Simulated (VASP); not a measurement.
BiTe, 2 atoms in the cell. The structure is trigonal, space group R-3m (No. 166). The conventional cell has a = 4.845 Å, b = 4.845 Å, c = 9.952 Å, α = 90.00°, β = 90.00°, γ = 120.00°. Within 4.4 Å of Bi (site symmetry -3m) lie 6 Te at 3.25 Å and 6 Bi at 4.34 Å. Within 4.4 Å of Te (site symmetry -3m) lie 6 Bi at 3.25 Å and 6 Te at 4.34 Å. 

| Item | Value |
| --- | --- |
| Program | VASP 6.6.1 |
| Task | single point |
| Functional | LDA |
| Potentials or basis | VASP PAW LDA potentials, release 64 (Bi_d, Te) |
| Cutoff | 500 eV |
| k mesh | 6 × 6 × 6 |
| Occupations | gaussian, width 0.1 eV |
| Spin | no spin polarisation |
| Dipole correction | no |
| Further INCAR settings | ALGO = Normal; EDIFF = 1e-06; NBANDS = 18 |

Potentials or basis: VASP PAW LDA potentials, release 64 (Bi_d, Te).

Launch:

```bash
$ cat potpaw_LDA.64/Bi_d/POTCAR potpaw_LDA.64/Te/POTCAR > POTCAR
$ mpirun -np 1 vasp_std > vasp.out
```

Hardware: 1 thread of Intel Xeon 8481C, with other jobs on the host.

Task: How long does it take, and how much memory?

Result: It took 29 s on 1 thread of Intel Xeon 8481C, with other jobs on the host, peak memory 0.17 GiB. Counts: scf iterations 12, k points 32.
